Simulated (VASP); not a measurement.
Crystal: TmZn.

```
CELL_PARAMETERS angstrom
-3.51400 0.00000 -3.51400
0.00000 -3.51400 0.00000
-3.51400 0.00000 3.51400
ATOMIC_POSITIONS crystal
Zn 0.00000 0.50000 0.50000
Zn 0.50000 0.50000 0.00000
Tm 0.00000 0.00000 0.00000
Tm 0.50000 0.00000 0.50000
```

Base run:

```yaml
Program: VASP 6.6.1
Functional: PBEsol
Potentials_or_basis: VASP PAW PBE potentials, release 64 (Zn, Tm)
Cutoff: 520 eV
k_mesh: 5 × 7 × 5
Occupations: fermi-dirac, width 0.1 eV
Spin: collinear spin, antiferromagnetic start
Starting_moments: "[0.0, 0.0, 2.0, -2.0] μB"
Hubbard_terms: Tm f U = 6.1 eV
```

Its results: pressure -1.6 GPa; net moment 0.00 μB per cell; site moments Zn +0.00; Tm -1.80, +1.80 μB.

**Question.** The run is repeated on the same cell with these changes: spin from collinear spin, antiferromagnetic start to collinear spin, ferromagnetic start; moments at the start from [0.0, 0.0, 2.0, -2.0] to [0.0, 0.0, 2.0, 2.0]. What comes out?

**Answer.** Pressure -1.6 GPa; net moment -3.75 μB per cell; site moments Zn -0.00; Tm -1.82 μB.

Caveats: the magnetic or orbital state may not be the lowest; the PAW data sets were made with another functional, which shifts forces and pressure a little; the antiferromagnetic order is the one typed at the start, and another may lie lower (at least some runs).

Timing: of two timed runs behind this (PBEsol+U single point; inputs of 4 atoms), the shorter needed 16 min of wall time and the longer 20 min, on one MPI rank of Intel Xeon 6975P-C (Granite Rapids). Launch command: `mpirun -np 1 vasp_std > vasp.out`. The hosts were shared with other jobs.
